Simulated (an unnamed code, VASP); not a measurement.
## SrO: VASP beside the unnamed code

```
Sr O
1.0
     0.00000   -2.51117   -2.51117
    -2.51117    0.00000   -2.51117
     2.51117    2.51117   -5.02234
Sr O
2 2
Cartesian
  0.0000 0.0000 0.0246
  0.0000 0.0000 -4.9977
  0.0000 0.0000 -7.6684
  0.0000 0.0000 -2.6460
```

Change from the starting cell: mode 8 frozen in at -0.136 Å, equal normal strain along x, y and z -0.0083.

Alike in both runs: task single point; functional LDA; k mesh 9 × 9 × 8; occupations gaussian, width 0.05 eV; no spin polarisation.

|  | VASP | unnamed code |
| --- | --- | --- |
| version | VASP 6.6.1 | unnamed code |
| potentials or method | VASP PAW LDA potentials, release 64 (Sr_sv, O) | scalar-relativistic, plane waves, PAW |
| plane-wave cutoff (eV) | 520 | 520 |
| valence electrons in the cell | 32 | 32 |

VASP gave:

| Quantity | Value |
| --- | --- |
| gap on the k mesh at the Fermi level (eV) | 3.15 |
| least direct gap on the mesh (eV) | 3.17 |
| pressure (GPa) | 4.6 |
| traceless stress, the component that is largest in VASP (GPa) | 2.73 |
| rms of the force components (eV/Å) | 0.321 |

**Question.** Estimate the unnamed code's values.

**Answer.** gap on the k mesh at the Fermi level (eV): 3.20; least direct gap on the mesh (eV): 3.22; pressure (GPa): 3.6; traceless stress, the component that is largest in VASP (GPa): 2.57; rms of the force components (eV/Å): 0.300.

LDA's correlation is that of Perdew and Zunger in VASP and of Perdew and Wang (1992) in the unnamed code. Atom by atom the forces differ by 0.021 eV/Å (rms over components).

Cost of the runs:

|  | VASP | unnamed code |
| --- | --- | --- |
| wall time | not given | 48 s |
| run on | 1 core | 1 thread |
| processor | Intel Xeon 6975P-C (Granite Rapids) | Arm Neoverse N1 |
| launch command | `mpirun -np 1 vasp_std > vasp.out` | `dft run input.yaml --threads 1 --pin off --max-ram 2048MiB --backend cpu --events-out ev --progress --plain --runs-dir out` |

Each time is that of a single run on a shared host, so it is rough. A time includes anything else that the run computed. The unnamed code was a development build. These times show the scale of the cost.
